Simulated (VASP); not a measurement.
# InSb (P4/mmm) in VASP: a series of runs

The runs below take InSb through single point, with PBEsol.

All numbers are computed with VASP 6.6.1; they aren't measurements. Logs are shortened: lines on timing, memory, paths and dates and some standing lists are left out, and cuts for length are marked.

### Step 1. The cell of the first run

Symmetry: P4/mmm, No. 123, tetragonal system. The conventional cell has a = 3.522 Å, b = 3.522 Å, c = 3.808 Å, α = 90.00°, β = 90.00°, γ = 90.00°. In (site symmetry 4/mmm) has 8 Sb at 3.13 Å and 6 In at 3.52 to 3.81 Å within 4.1 Å. Within 4.1 Å of Sb (site symmetry 4/mmm) lie 8 In at 3.13 Å and 6 Sb at 3.52 to 3.81 Å.

### Step 2. Single point, PBEsol (strain -0.0750 x Voigt [1, 1, 0, 0, 0, 0])

Contents of INCAR:

```
SYSTEM = InSb
  PREC = Accurate
  ENCUT = 520
  EDIFF = 1E-6
  ISMEAR = 0
  SIGMA = 0.15
  LREAL = .False.
  LASPH = .True.
  NELM = 80
  ALGO = Normal
  ISIF = 2
  LWAVE = .False.
  LCHARG = .True.
  GGA = PS
  LELF = .True.
  LVHAR = .True.
  NBANDS = 16
```

Contents of KPOINTS:

```
Automatic mesh
0
Gamma
  12 12 12
  0 0 0
```

Contents of POSCAR:

```
InSb
1.0
    3.5220781000      0.0000000000      0.0000000000
    0.0000000000      3.5220781000      0.0000000000
    0.0000000000      0.0000000000      3.8076520000
In Sb
1 1
Direct
    0.0000000000      0.0000000000      0.0000000000
    0.5000000000      0.5000000000      0.5000000000
```

Potentials or basis: VASP PAW PBE potentials, release 64 (In_d, Sb).

Run with:

```console
$ cat potpaw_PBE.64/In_d/POTCAR potpaw_PBE.64/Sb/POTCAR > POTCAR
$ mpirun -np 1 vasp_std > vasp.out
```

OUTCAR:

```text
SYSTEM = InSb
   PREC = Accurate
   ENCUT = 520
   EDIFF = 1E-6
   ISMEAR = 0
   LREAL = .False.
   LASPH = .True.
   NELM = 80
   ISIF = 2
   GGA = PS

 ion  position               nearest neighbor table
   1  0.000  0.000  0.000-   2 3.13   2 3.13   2 3.13   2 3.13   2 3.13   2 3.13   2 3.13   2 3.13

   2  0.500  0.500  0.500-   1 3.13   1 3.13   1 3.13   1 3.13   1 3.13   1 3.13   1 3.13   1 3.13

  LATTYP: Found a simple tetragonal cell.
 ALAT       =     3.5220781000
 C/A-ratio  =     1.0810810811

  Lattice vectors:

 A1 = (   3.5220781000,   0.0000000000,   0.0000000000)
 A2 = (   0.0000000000,   3.5220781000,   0.0000000000)
 A3 = (   0.0000000000,   0.0000000000,   3.8076520000)

Analysis of symmetry for initial positions (statically):
=====================================================================
 Subroutine PRICEL returns:
 Original cell was already a primitive cell.

 Routine SETGRP: Setting up the symmetry group for a
 simple tetragonal supercell.

 Subroutine GETGRP returns: Found 16 space group operations
 (whereof 16 operations were pure point group operations)
 out of a pool of 16 trial point group operations.

The static configuration has the point symmetry D_4h.

Analysis of symmetry for dynamics (positions and initial velocities):
=====================================================================
 Subroutine PRICEL returns:
 Original cell was already a primitive cell.

 Routine SETGRP: Setting up the symmetry group for a
 simple tetragonal supercell.

 Subroutine GETGRP returns: Found 16 space group operations
 (whereof 16 operations were pure point group operations)
 out of a pool of 16 trial point group operations.

The dynamic configuration has the point symmetry D_4h.

 Subroutine INISYM returns: Found 16 space group operations
 (whereof 16 operations are pure point group operations),
 and found     1 'primitive' translations

----------------------------------------------------------------------------------------

                                     Primitive cell

  volume of cell :      47.2341

  direct lattice vectors                    reciprocal lattice vectors
     3.522078100  0.000000000  0.000000000     0.283923289  0.000000000  0.000000000
     0.000000000  3.522078100  0.000000000     0.000000000  0.283923289  0.000000000
     0.000000000  0.000000000  3.807652000     0.000000000  0.000000000  0.262629043

  length of vectors
     3.522078100  3.522078100  3.807652000     0.283923289  0.283923289  0.262629043

  position of ions in fractional coordinates (direct lattice)
     0.000000000  0.000000000  0.000000000
     0.500000000  0.500000000  0.500000000

  ion indices of the primitive-cell ions
   primitive index   ion index
                 1           1
                 2           2

----------------------------------------------------------------------------------------

 KPOINTS: Automatic mesh

Automatic generation of k-mesh.
 Grid dimensions read from file:
 generate k-points for:   12   12   12

 Generating k-lattice:

  Cartesian coordinates                     Fractional coordinates (reciprocal lattice)
     0.023660274  0.000000000  0.000000000     0.083333333  0.000000000  0.000000000
     0.000000000  0.023660274  0.000000000     0.000000000  0.083333333  0.000000000
     0.000000000  0.000000000  0.021885754     0.000000000  0.000000000  0.083333333

  Length of vectors
     0.023660274  0.023660274  0.021885754

  Shift w.r.t. Gamma in fractional coordinates (k-lattice)
     0.000000000  0.000000000  0.000000000

 Subroutine IBZKPT returns following result:
 ===========================================

 Found    196 irreducible k-points:

 Following reciprocal coordinates:
            Coordinates               Weight
  0.000000  0.000000  0.000000      1.000000
  0.083333  0.000000  0.000000      4.000000
  0.166667  0.000000  0.000000      4.000000
  0.250000  0.000000  0.000000      4.000000
  0.333333  0.000000  0.000000      4.000000
  0.416667  0.000000  0.000000      4.000000
[... 16 lines left out ...]
[... 43 lines left out ...]

 val. band max:        9.2427004243   @ k =   0.5000   0.4167   0.5000
 cond. band min:       9.2846078278   @ k =   0.5000   0.1667   0.1667
 fundamental gap:      0.0419074035
 Fermi energy:         9.2817714923

 k-point     1 :       0.0000    0.0000    0.0000
  band No.  band energies     occupation
      1      -5.3591      2.00000
      2      -5.3087      2.00000
      3      -5.1552      2.00000
      4      -5.1552      2.00000
      5      -5.1333      2.00000
      6      -3.2004      2.00000
[... 8 lines left out ...]
     15      19.0077      0.00000
     16      21.2751      0.00000

 k-point     2 :       0.0833    0.0000    0.0000
  band No.  band energies     occupation
      1      -5.3500      2.00000
      2      -5.3040      2.00000
      3      -5.1624      2.00000
      4      -5.1549      2.00000
      5      -5.1393      2.00000
      6      -3.1169      2.00000
[... 8 lines left out ...]
     15      18.7599      0.00000
     16      20.8274      0.00000

 k-point     3 :       0.1667    0.0000    0.0000
  band No.  band energies     occupation
      1      -5.3322      2.00000
      2      -5.2842      2.00000
      3      -5.1818      2.00000
      4      -5.1556      2.00000
      5      -5.1539      2.00000
      6      -2.8679      2.00000
[... 8 lines left out ...]
     15      17.9377      0.00000
     16      20.3199      0.00000

 k-point     4 :       0.2500    0.0000    0.0000
  band No.  band energies     occupation
      1      -5.3206      2.00000
      2      -5.2451      2.00000
      3      -5.2081      2.00000
      4      -5.1777      2.00000
      5      -5.1527      2.00000
      6      -2.4613      2.00000
[... 8 lines left out ...]
     15      18.2040      0.00000
     16      19.0736      0.00000
[... 324 lines left out ...]
 k-point    22 :       0.5000    0.2500    0.0000
  band No.  band energies     occupation
      1      -5.3277      2.00000
      2      -5.2439      2.00000
      3      -5.2325      2.00000
      4      -5.1893      2.00000
      5      -5.1091      2.00000
      6      -0.2276      2.00000
[... 8 lines left out ...]
     15      19.0256      0.00000
     16      20.0123      0.00000

 k-point    23 :       0.3333    0.3333    0.0000
  band No.  band energies     occupation
      1      -5.3359      2.00000
      2      -5.2203      2.00000
      3      -5.2202      2.00000
      4      -5.2098      2.00000
      5      -5.1177      2.00000
      6      -0.5845      2.00000
[... 8 lines left out ...]
     15      17.7356      0.00000
     16      20.3573      0.00000

 k-point    24 :       0.4167    0.3333    0.0000
  band No.  band energies     occupation
      1      -5.3654      2.00000
      2      -5.2308      2.00000
      3      -5.2115      2.00000
      4      -5.2100      2.00000
      5      -5.0837      2.00000
      6       0.0044      2.00000
[... 8 lines left out ...]
     15      17.7975      0.00000
     16      19.3449      0.00000

 [... further k-points ...]

------------------------ aborting loop because EDIFF is reached ----------------------------------------

  FORCE on cell =-STRESS in cart. coord.  units (eV):
  Direction    XX          YY          ZZ          XY          YZ          ZX
  --------------------------------------------------------------------------------------
  -------------------------------------------------------------------------------------
  Total        1.9840667      1.9840667      1.8511496      0.0000000     -0.0000000      0.0000000
  in kB       67.2994688     67.2994688     62.7909258      0.0000000     -0.0000000      0.0000000
  external PRESSURE =      65.7966212 kB  Pullay stress =       0.0000000 kB

 VOLUME and BASIS-vectors are now :
 -----------------------------------------------------------------------------
  energy-cutoff  :      520.00
  volume of cell :       47.23
      direct lattice vectors                 reciprocal lattice vectors
     3.522078100  0.000000000  0.000000000     0.283923289  0.000000000  0.000000000
     0.000000000  3.522078100  0.000000000     0.000000000  0.283923289  0.000000000
     0.000000000  0.000000000  3.807652000     0.000000000  0.000000000  0.262629043

 POSITION                                       TOTAL-FORCE (eV/Angst)
 -----------------------------------------------------------------------------------
      0.00000      0.00000      0.00000         0.000000      0.000000      0.000000
      1.76104      1.76104      1.90383         0.000000      0.000000      0.000000
 -----------------------------------------------------------------------------------
    total drift:                               -0.000000     -0.000000     -0.000000

  FREE ENERGIE OF THE ION-ELECTRON SYSTEM (eV)
  ---------------------------------------------------
  free  energy   TOTEN  =        -7.3049493153 eV

  energy  without entropy=       -7.2930386071  energy(sigma->0) =       -7.29899396
```

Run time: 40 s. Hardware: 1 thread of Intel Xeon 6975P-C (Granite Rapids), shared host; peak memory 0.28 GiB.

Results:

* Free energy: -7.3049 eV
* Pressure: 6.6 GPa
* Band gap on the k mesh: zero (bands 9 and 10 overlap by 4.47 eV)

Caveat: the cell differs from its parent crystal (strain -0.0750 x Voigt [1, 1, 0, 0, 0, 0]); the cell stands under pressure; the PAW data sets were made with another functional, which shifts forces and pressure a little; spin-orbit coupling is left out, which moves the levels of the heavy elements.

### Step 3. Single point, PBEsol (strain -0.1500 x Voigt [1, 1, 0, 0, 0, 0])

Contents of INCAR:

```
SYSTEM = InSb
PREC = Accurate ; ENCUT = 520
EDIFF = 1E-6 ; ISMEAR = 0
SIGMA = 0.15 ; LREAL = .False.
LASPH = .True. ; NELM = 60
ALGO = Normal ; ISIF = 2
LWAVE = .False. ; LCHARG = .False.
GGA = PS ; NBANDS = 16
```

Contents of KPOINTS:

```
regular mesh
0
Gamma
  12 12 12
  0 0 0
```

Contents of POSCAR:

```
InSb
1.0
    3.2365042000      0.0000000000      0.0000000000
    0.0000000000      3.2365042000      0.0000000000
    0.0000000000      0.0000000000      3.8076520000
In Sb
1 1
Direct
    0.0000000000      0.0000000000      0.0000000000
    0.5000000000      0.5000000000      0.5000000000
```

Potentials or basis: VASP PAW PBE potentials, release 64 (In_d, Sb).

Run with:

```console
$ cat potpaw_PBE.64/In_d/POTCAR potpaw_PBE.64/Sb/POTCAR > POTCAR
$ mpirun -np 1 vasp_std > vasp.out
```

Wall time 25 s (1 thread of Intel Xeon 6975P-C (Granite Rapids), shared host); peak memory 0.25 GiB.

It converged, with:

```yaml
Free_energy: -6.5383 eV
Pressure: 28.5 GPa
Band_gap_on_the_k_mesh: zero (bands 9 and 10 overlap by 5.35 eV)
```

Stress tensor (GPa, compression positive):
```
29.93  0.00  0.00
 0.00 29.93  0.00
 0.00  0.00 25.74
```

Levels at points of the mesh, in eV from the Fermi level:
```tsv
k point	band 5	band 6	band 7	band 8	band 9	band 10	band 11	band 12	band 13	band 14
(0.00, 0.00, 0.00)	-14.78	-14.15	-3.47	-1.67	0.14	0.14	4.43	4.83	10.51	11.06
(0.50, 0.00, 0.00)	-14.84	-11.19	-8.88	0.18	1.75	2.12	2.49	3.35	5.99	6.47
(0.50, 0.50, 0.00)	-14.59	-7.81	-5.99	-5.99	-3.94	1.40	4.45	4.45	5.02	7.29
(0.00, 0.00, 0.50)	-14.78	-12.35	-9.84	2.38	2.38	4.89	5.04	5.04	5.59	5.60
(0.50, 0.00, 0.50)	-14.70	-9.03	-6.80	-6.31	-5.34	3.76	7.56	7.57	7.94	9.30
(0.50, 0.50, 0.50)	-14.59	-7.33	-3.42	-3.42	-2.07	-1.85	-1.61	-1.61	-1.07	16.41
```

Caveat: the cell differs from its parent crystal (strain -0.1500 x Voigt [1, 1, 0, 0, 0, 0]); the cell stands under pressure; the PAW data sets were made with another functional, which shifts forces and pressure a little; spin-orbit coupling is left out, which moves the levels of the heavy elements.

### Step 4. Single point, PBEsol (strain -0.1125 x Voigt [1, 1, 0, 0, 0, 0])

Contents of INCAR:

```
SYSTEM = InSb
PREC = Accurate
ENCUT = 520
EDIFF = 1E-6
ISMEAR = 0
SIGMA = 0.15
LREAL = .FALSE.
LASPH = .TRUE.
NELM = 100
ALGO = Normal
ISIF = 2
LWAVE = .FALSE.
LCHARG = .TRUE.
GGA = PS
LELF = .TRUE.
LVHAR = .TRUE.
NBANDS = 16
```

Contents of KPOINTS:

```
Automatic mesh
0
G
  12 12 12
  0 0 0
```

Contents of POSCAR:

```
InSb
1.0
    3.3792911500      0.0000000000      0.0000000000
    0.0000000000      3.3792911500      0.0000000000
    0.0000000000      0.0000000000      3.8076520000
In Sb
1 1
Direct
    0.0000000000      0.0000000000      0.0000000000
    0.5000000000      0.5000000000      0.5000000000
```

Run with:

```console
$ cat potpaw_PBE.64/In_d/POTCAR potpaw_PBE.64/Sb/POTCAR > POTCAR
$ mpirun -np 1 vasp_std > vasp.out
```

Run time: 40 s. Hardware: 1 thread of Intel Xeon 6975P-C (Granite Rapids), shared host; peak memory 0.27 GiB.

It converged, with:

| Property | Result |
| --- | --- |
| Free energy | -7.0455 eV |
| Pressure | 15.4 GPa |
| Band gap on the k mesh | zero (bands 9 and 10 overlap by 4.76 eV) |

Stress tensor (GPa, compression positive):
```
16.14  0.00  0.00
 0.00 16.14  0.00
 0.00  0.00 13.83
```

Levels at points of the mesh, in eV from the Fermi level:
| k point | band 7 | band 8 | band 9 | band 10 | band 11 | band 12 |
| --- | --- | --- | --- | --- | --- | --- |
| (0.00, 0.00, 0.00) | -2.60 | -1.54 | -0.12 | -0.12 | 4.02 | 4.57 |
| (0.50, 0.00, 0.00) | -8.34 | 0.49 | 2.07 | 2.63 | 2.65 | 2.68 |
| (0.50, 0.50, 0.00) | -5.50 | -5.50 | -4.04 | 1.55 | 4.84 | 4.84 |
| (0.00, 0.00, 0.50) | -8.99 | 2.00 | 2.00 | 4.05 | 4.66 | 4.66 |
| (0.50, 0.00, 0.50) | -6.06 | -5.70 | -5.02 | 3.13 | 7.04 | 7.09 |
| (0.50, 0.50, 0.50) | -3.04 | -3.04 | -2.09 | -2.05 | -1.26 | -1.26 |

Caveat: the cell differs from its parent crystal (strain -0.1125 x Voigt [1, 1, 0, 0, 0, 0]); the cell stands under pressure; the PAW data sets were made with another functional, which shifts forces and pressure a little; spin-orbit coupling is left out, which moves the levels of the heavy elements.

### Step 5. Single point, PBEsol (strain +0.1125 x Voigt [1, 1, 0, 0, 0, 0])

Contents of INCAR:

```
PREC = Accurate
ENCUT = 520
EDIFF = 1E-6
ISMEAR = 0
SIGMA = 0.15
LREAL = F
LASPH = T
NELM = 60
ALGO = Normal
ISIF = 2
LWAVE = F
LCHARG = F
GGA = PS
NBANDS = 16
```

Contents of KPOINTS:

```
regular mesh
0
Gamma
  12 12 12
```

Contents of POSCAR:

```
InSb
1.0
    4.2360128500      0.0000000000      0.0000000000
    0.0000000000      4.2360128500      0.0000000000
    0.0000000000      0.0000000000      3.8076520000
In Sb
1 1
Direct
    0.0000000000      0.0000000000      0.0000000000
    0.5000000000      0.5000000000      0.5000000000
```

Run with:

```console
$ cat potpaw_PBE.64/In_d/POTCAR potpaw_PBE.64/Sb/POTCAR > POTCAR
$ mpirun -np 1 vasp_std > vasp.out
```

Run time: 43 s. Hardware: 1 thread of Intel Xeon 6975P-C (Granite Rapids), shared host; peak memory 0.34 GiB.

Results (log left out):

```yaml
Free_energy: -6.8976 eV
Pressure: -7.6 GPa
Band_gap_on_the_k_mesh: zero (bands 9 and 10 overlap by 3.23 eV)
```

Stress tensor (GPa, compression positive):
```
-7.15  0.00  0.00
 0.00 -7.15  0.00
 0.00  0.00 -8.46
```

Levels at points of the mesh, in eV from the Fermi level:
```tsv
k point	band 6	band 7	band 8	band 9	band 10	band 11	band 12	band 13
(0.00, 0.00, 0.00)	-10.05	-3.15	-0.82	-0.82	0.68	3.89	4.86	6.33
(0.50, 0.00, 0.00)	-9.15	-6.03	0.44	1.58	1.71	1.72	2.92	4.67
(0.50, 0.50, 0.00)	-8.49	-4.30	-3.37	-3.37	2.07	5.77	5.78	5.78
(0.00, 0.00, 0.50)	-8.72	-5.60	0.81	0.81	0.92	1.10	3.37	3.37
(0.50, 0.00, 0.50)	-8.06	-3.68	-3.33	-3.04	1.21	4.33	4.58	4.58
(0.50, 0.50, 0.50)	-7.70	-2.65	-1.99	-1.34	-1.34	-0.07	0.36	0.36
```

Caveat: the cell differs from its parent crystal (strain +0.1125 x Voigt [1, 1, 0, 0, 0, 0]); the cell stands under tension; the PAW data sets were made with another functional, which shifts forces and pressure a little; spin-orbit coupling is left out, which moves the levels of the heavy elements.

### Step 6. Single point, PBEsol (strain +0.1500 x Voigt [1, 1, 0, 0, 0, 0])

Contents of INCAR:

```
SYSTEM = InSb
ALGO = Normal
EDIFF = 1E-6
ENCUT = 520
GGA = PS
ISIF = 2
ISMEAR = 0
LASPH = .TRUE.
LCHARG = .TRUE.
LELF = .TRUE.
LREAL = .FALSE.
LVHAR = .TRUE.
LWAVE = .FALSE.
NBANDS = 16
NELM = 80
PREC = Accurate
SIGMA = 0.15
```

Contents of KPOINTS:

```
k-points
0
G
  12 12 12
  0 0 0
```

Contents of POSCAR:

```
InSb
1.0
    4.3787998000      0.0000000000      0.0000000000
    0.0000000000      4.3787998000      0.0000000000
    0.0000000000      0.0000000000      3.8076520000
In Sb
1 1
Direct
    0.0000000000      0.0000000000      0.0000000000
    0.5000000000      0.5000000000      0.5000000000
```

Potentials or basis: VASP PAW PBE potentials, release 64 (In_d, Sb).

Run with:

```console
$ cat potpaw_PBE.64/In_d/POTCAR potpaw_PBE.64/Sb/POTCAR > POTCAR
$ mpirun -np 1 vasp_std > vasp.out
```

Run time: 60 s. Hardware: 1 thread of Intel Xeon 6975P-C (Granite Rapids), shared host; peak memory 0.36 GiB.

It converged, with:

```
Free energy            : -6.6808 eV
Pressure               : -8.0 GPa
Band gap on the k mesh : zero (bands 9 and 10 overlap by 2.72 eV)
```

Stress tensor (GPa, compression positive):
```
-7.54  0.00  0.00
 0.00 -7.54  0.00
 0.00  0.00 -8.86
```

Levels at points of the mesh, in eV from the Fermi level:
| k point | band 6 | band 7 | band 8 | band 9 | band 10 | band 11 | band 12 | band 13 |
| --- | --- | --- | --- | --- | --- | --- | --- | --- |
| (0.00, 0.00, 0.00) | -9.73 | -3.39 | -0.83 | -0.83 | 1.01 | 3.88 | 5.13 | 5.83 |
| (0.50, 0.00, 0.00) | -9.00 | -5.76 | 0.29 | 1.30 | 1.59 | 1.85 | 2.72 | 4.90 |
| (0.50, 0.50, 0.00) | -8.48 | -4.30 | -3.10 | -3.10 | 2.15 | 5.68 | 5.68 | 5.83 |
| (0.00, 0.00, 0.50) | -8.47 | -5.21 | 0.55 | 0.74 | 0.74 | 0.88 | 3.29 | 3.29 |
| (0.50, 0.00, 0.50) | -7.97 | -3.52 | -3.06 | -2.69 | 1.08 | 3.96 | 4.32 | 4.36 |
| (0.50, 0.50, 0.50) | -7.68 | -2.68 | -1.93 | -1.12 | -1.12 | 0.02 | 0.59 | 0.59 |

Caveat: the cell differs from its parent crystal (strain +0.1500 x Voigt [1, 1, 0, 0, 0, 0]); the cell stands under tension; the PAW data sets were made with another functional, which shifts forces and pressure a little; spin-orbit coupling is left out, which moves the levels of the heavy elements.

### Step 7. Overview

```csv
cell,gap on the mesh (eV),pressure (GPa)
"a = 3.522, b = 3.522, c = 3.808 Å, 2 atoms",none,6.6
"a = 3.237, b = 3.237, c = 3.808 Å, 2 atoms",none,28.5
"a = 3.379, b = 3.379, c = 3.808 Å, 2 atoms",none,15.4
"a = 4.236, b = 4.236, c = 3.808 Å, 2 atoms",none,-7.6
"a = 4.379, b = 4.379, c = 3.808 Å, 2 atoms",none,-8.0
```

Alike in all rows: task single point; level PBEsol; potentials or basis VASP PAW PBE potentials, release 64 (In_d, Sb); no spin polarisation; k mesh 12 × 12 × 12; cutoff (eV) 520; smearing gaussian 0.15 eV.

Caveats: the PAW data sets were made with another functional, which shifts forces and pressure a little; spin-orbit coupling is left out, which moves the levels of the heavy elements; the cell stands under pressure (at least some runs); the cell stands under tension (at least some runs).

Total energies depend on the potentials used, so only differences within one code and one set of settings carry meaning.

The gap in the log of VASP goes by the Fermi energy; the results here count the filled bands.